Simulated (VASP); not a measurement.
Wanted: the native input for a VASP 6.6.1 run.

* Task: single point
* Functional: PBE
* Potentials or basis: VASP PAW PBE potentials, release 64 (C)
* Cutoff: 600 eV
* k mesh: 12 × 12 × 12
* Occupations: gaussian, width 0.05 eV
* Spin: non-collinear spin, zero start, spin-orbit coupling
* Starting moments: [[0.0, 0.0, 0.0], [0.0, 0.0, 0.0]] μB
* Dipole correction: no
* Further INCAR settings: ALGO = Normal; EDIFF = 1e-06; NBANDS = 20

The structure of C lies in POSCAR:

```
C
1.0
    0.0000000000      1.7880323345      1.7880323345
    1.7880323345      0.0000000000      1.7880323345
    1.7880323345      1.7880323345      0.0000000000
C
2
Direct
    0.7500000000      0.7500000000      0.7500000000
    0.5000000000      0.5000000000      0.5000000000
```

These files were run (other wordings do the same):

INCAR

```
PREC     = Accurate       # precision mode
ENCUT    = 600            # plane-wave cutoff, eV
EDIFF    = 1E-6           # SCF threshold, eV
ISMEAR   = 0              # smearing method
SIGMA    = 0.05           # smearing width, eV
LREAL    = False          # projectors in reciprocal space
LASPH    = True           # aspherical terms in the spheres
NELM     = 200            # most SCF steps
ALGO     = Normal         # electronic algorithm
ISIF     = 2              # what is computed and relaxed
LWAVE    = False          # write WAVECAR
LCHARG   = False          # write CHGCAR
MAGMOM   = 0 0 0 0 0 0    # initial moments
LORBIT   = 11             # projections on sites
LSORBIT  = True           # spin-orbit coupling
GGA_COMPAT= False        
LORBMOM  = True         
GGA      = PE             # functional
NBANDS   = 20             # bands
```

KPOINTS

```
Automatic mesh
0
Gamma
  12 12 12
```

Potentials or basis: VASP PAW PBE potentials, release 64 (C).

Run with:

```bash
$ cat potpaw_PBE.64/C/POTCAR > POTCAR
$ mpirun -np 1 vasp_ncl > vasp.out
```

Results of the run:

- Pressure: -1.6 GPa
- Net moment: 0.00 μB per cell
- Valence electrons inside the program's atomic spheres: C 2.57

It took 20 s on 1 thread of Intel Xeon 8481C (shared host), peak memory 0.17 GiB.
